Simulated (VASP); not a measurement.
# Cd2O3 (R-3c) in VASP: a series of runs, part 2 of 2

VASP 6.6.1. Earlier steps stand in the parts before.

## 3. Single point, PBE

This run uses another cell than the first one, of 12.02 Å³/atom.

File INCAR:

```
  PREC = Accurate
  ENCUT = 700
  EDIFF = 1E-6
  ISMEAR = -1
  SIGMA = 0.1
  LREAL = False
  LASPH = True
  NELM = 120
  ALGO = Normal
  ISIF = 2
  LWAVE = False
  LCHARG = False
  GGA = PE
  NBANDS = 69
  GGA_COMPAT = False
```

File KPOINTS:

```
Automatic mesh
0
Gamma
  5 5 5
```

File POSCAR:

```
Cd2O3
1.0
    2.7908571329      4.8339063508     -0.0000001708
   -2.7908571329      4.8339063508     -0.0000001708
    0.0000000000     -3.2226040765      4.4544058303
Cd O
4 6
Direct
    0.3630875032      0.3630875032      0.0892625096
    0.1369124968      0.1369124968      0.4107374904
    0.6369124968      0.6369124968      0.9107374904
    0.8630875032      0.8630875032      0.5892625096
    0.5418770952      0.9581229048      0.7500000000
    0.2500000000      0.5418770952      0.7500000000
    0.9581229048      0.2500000000      0.7500000000
    0.4581229048      0.0418770952      0.2500000000
    0.7500000000      0.4581229048      0.2500000000
    0.0418770952      0.7500000000      0.2500000000
```

Potentials or basis: VASP PAW PBE potentials, release 64 (Cd_sv_GW, O).

Launch:

```bash
cat potpaw_PBE.64/Cd_sv_GW/POTCAR potpaw_PBE.64/O/POTCAR > POTCAR
mpirun -np 1 vasp_std > vasp.out
```

OUTCAR:

```text
PREC = Accurate
   ENCUT = 700
   EDIFF = 1E-6
   ISMEAR = -1
   LREAL = False
   LASPH = True
   NELM = 120
   ISIF = 2
   GGA = PE

 ion  position               nearest neighbor table
   1  0.363  0.363  0.089-   9 2.11   8 2.11  10 2.11   7 2.22   6 2.22   5 2.22
   2  0.137  0.137  0.411-  10 2.11   8 2.11   9 2.11   6 2.22   7 2.22   5 2.22
   3  0.637  0.637  0.911-   6 2.11   5 2.11   7 2.11  10 2.22   9 2.22   8 2.22
   4  0.863  0.863  0.589-   7 2.11   5 2.11   6 2.11   9 2.22  10 2.22   8 2.22
   5  0.542  0.958  0.750-   3 2.11   4 2.11   1 2.22   2 2.22
   6  0.250  0.542  0.750-   3 2.11   4 2.11   2 2.22   1 2.22
   7  0.958  0.250  0.750-   4 2.11   3 2.11   1 2.22   2 2.22
   8  0.458  0.042  0.250-   1 2.11   2 2.11   3 2.22   4 2.22
   9  0.750  0.458  0.250-   1 2.11   2 2.11   4 2.22   3 2.22
  10  0.042  0.750  0.250-   2 2.11   1 2.11   3 2.22   4 2.22

  LATTYP: Found a trigonal (rhomboedric) cell.
 ALAT       =     5.4979003569
 COS(alpha) =     0.4846390871

  Lattice vectors:

 A1 = (   2.7908571329,   1.6113022743,   4.4544056595)
 A2 = (  -2.7908571329,   1.6113022743,   4.4544056595)
 A3 = (   0.0000000000,  -3.2226040765,   4.4544058303)

Analysis of symmetry for initial positions (statically):
=====================================================================
 Subroutine PRICEL returns:
 Original cell was already a primitive cell.

 Routine SETGRP: Setting up the symmetry group for a
 trigonal (rhombohedral) supercell.

 Subroutine GETGRP returns: Found 12 space group operations
 (whereof  6 operations were pure point group operations)
 out of a pool of 12 trial point group operations.

The static configuration has the point symmetry S_6 .
 The point group associated with its full space group is D_3d.

Analysis of symmetry for dynamics (positions and initial velocities):
=====================================================================
 Subroutine PRICEL returns:
[... 146 lines left out ...]
   LHFCALC =     F    Hartree Fock is set to
   AEXX    =    0.0000 exact exchange contribution
   IVDW    =     0    specifies the selected vdW correction
   LEPSILON=     F    determine dielectric tensor
   LRPA    =     F    only Hartree local field effects (RPA)
 non-spin polarized calculation
  energy-cutoff  :      700.00
  volume of cell :      120.19
 maximum number of plane-waves:      5071
   NGX = 25   NGY = 25   NGZ = 23

 number of electron     115.9999992 magnetization

 Free energy of the ion-electron system (eV)
  ---------------------------------------------------
  ext. energy  EPLUGINS =         0.00000000
  ---------------------------------------------------
  free energy    TOTEN  =       -36.82715331 eV

  energy without entropy =      -36.43978380  energy(sigma->0) =      -36.63346855

 E-fermi :   4.2299     XC(G=0): -11.6889

 val. band max:        4.2231131630   @ k =  -0.4000   0.0000   0.2000
 cond. band min:       4.2456673985   @ k =   0.2000   0.2000   0.0000
 fundamental gap:      0.0225542355
 Fermi energy:         4.2298846393

 k-point     1 :       0.0000    0.0000    0.0000
  band No.  band energies     occupation
      1     -96.3012      2.00000
      2     -96.3006      2.00000
      3     -96.3001      2.00000
      4     -96.2996      2.00000
      5     -57.3870      2.00000
      6     -57.3865      2.00000
[... 1357 lines left out ...]
     68      14.7409      0.00000
     69      15.4383      0.00000

------------------------ aborting loop because EDIFF is reached ----------------------------------------

  FORCE on cell =-STRESS in cart. coord.  units (eV):
  Direction    XX          YY          ZZ          XY          YZ          ZX
  --------------------------------------------------------------------------------------
  -------------------------------------------------------------------------------------
  Total       14.9915535     14.9915535     14.8851031      0.0000000     -0.0000000     -0.0000000
  in kB      199.8488332    199.8488331    198.4297689      0.0000000     -0.0000001     -0.0000000
  external PRESSURE =     199.3758117 kB  Pullay stress =       0.0000000 kB

 VOLUME and BASIS-vectors are now :
 -----------------------------------------------------------------------------
  energy-cutoff  :      700.00
  volume of cell :      120.19
      direct lattice vectors                 reciprocal lattice vectors
     2.790857133  4.833906351 -0.000000171     0.179156430  0.103436016  0.074832276
    -2.790857133  4.833906351 -0.000000171    -0.179156430  0.103436016  0.074832276
     0.000000000 -3.222604077  4.454405830     0.000000000  0.000000008  0.224496838

 POSITION                                       TOTAL-FORCE (eV/Angst)
 -----------------------------------------------------------------------------------
      0.00000      3.22260      0.39761        -0.000000      0.000000      0.000893
      0.00000      0.00000      1.82959        -0.000000     -0.000000     -0.000893
      0.00000      3.22260      4.05679        -0.000000     -0.000000     -0.000893
      0.00000      6.44521      2.62481        -0.000000      0.000000      0.000893
     -1.16168      4.83391      3.34080        -0.006442      0.000000     -0.000000
     -0.81459      1.41091      3.34080         0.003221     -0.005579      0.000000
      1.97627      3.42300      3.34080         0.003221      0.005579     -0.000000
      1.16168      1.61130      1.11360         0.006442     -0.000000     -0.000000
      0.81459      5.03430      1.11360        -0.003221      0.005579     -0.000000
     -1.97627      3.02221      1.11360        -0.003221     -0.005579      0.000000
 -----------------------------------------------------------------------------------
    total drift:                                0.000000     -0.000000     -0.000000

  FREE ENERGIE OF THE ION-ELECTRON SYSTEM (eV)
  ---------------------------------------------------
  free  energy   TOTEN  =       -36.8271533102 eV

  energy  without entropy=      -36.4397837980  energy(sigma->0) =      -36.63346855
```

Wall time 7.8 min (1 thread of Intel Xeon Platinum 8375C at 2.90GHz (Ice Lake), shared host); peak memory 0.42 GiB.

Results:

- Free energy: -36.8272 eV
- Pressure: 19.9 GPa
- Largest force: 0.006 eV/Å
- Band gap on the k mesh: zero (bands 58 and 59 overlap by 0.11 eV)

Forces on the atoms (eV/Å):
```
Cd   0.000  0.000  0.001
Cd   0.000  0.000 -0.001
Cd   0.000  0.000 -0.001
Cd   0.000  0.000  0.001
O   -0.006  0.000  0.000
O    0.003 -0.006  0.000
O    0.003  0.006  0.000
O    0.006  0.000  0.000
O   -0.003  0.006  0.000
O   -0.003 -0.006  0.000
```

Caveat: the cell stands under pressure; semilocal functionals underestimate gaps, and a narrow one can read as zero.

The gap in the log of VASP goes by the Fermi energy; the results here count the filled bands.